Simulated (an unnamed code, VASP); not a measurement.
# Two plane-wave programs on InSb

```
In Sb
1.0
     5.92042    0.00000    0.00000
     0.00000    5.93800    0.00000
     0.00000    0.00000    3.22250
In Sb
2 2
Direct
  0.00000 0.00000 0.00881
  0.50000 0.50000 0.99120
  0.00000 0.50000 0.27700
  0.50000 0.00000 0.72300
```

Alike in both runs: task single point; functional PBE; k mesh 8 × 8 × 14; occupations fermi-dirac, width 0.3 eV; no spin polarisation.

|  | VASP | unnamed code |
| --- | --- | --- |
| version | VASP 6.6.1 | unnamed code |
| potentials or method | VASP PAW PBE potentials, release 64 (In_d, Sb) | scalar-relativistic, plane waves, PAW |
| plane-wave cutoff (eV) | 520 | 420 |
| valence electrons in the cell | 36 | 56 |

|  | VASP | unnamed code | unnamed code less VASP |
| --- | --- | --- | --- |
| gap on the k mesh at the Fermi level (eV) | none | none | - |
| pressure (GPa) | 0.5 | 0.5 | +0.04 |
| traceless stress, the component that is largest in VASP (GPa) | 0.25 | 0.26 | +0.013 |
| rms of the force components (eV/Å) | 0.018 | 0.018 | +0.0001 |

Atom by atom the forces differ by 0.000 eV/Å (rms over components). A gap of «none» marks a metal or a gap that the smearing closes. The functional is the same, so the differences come from potentials, cutoffs and numerics. VASP's potentials hold 36 valence electrons a cell and the unnamed code's 56, so a difference there can come from the potentials and not from the codes.

Neither program's run includes spin-orbit coupling.

Cost of the runs:

- unnamed code: 45 s of wall time on 1 thread of an Intel Xeon at 2.7 GHz, started by `dft run input.yaml --threads 1 --pin off --max-ram 2560MiB --backend cpu --events-out ev --progress --plain --runs-dir out`.

Each run was timed once on a shared host, so it is rough. A run may also have computed things that aren't shown. The unnamed code was a development build.
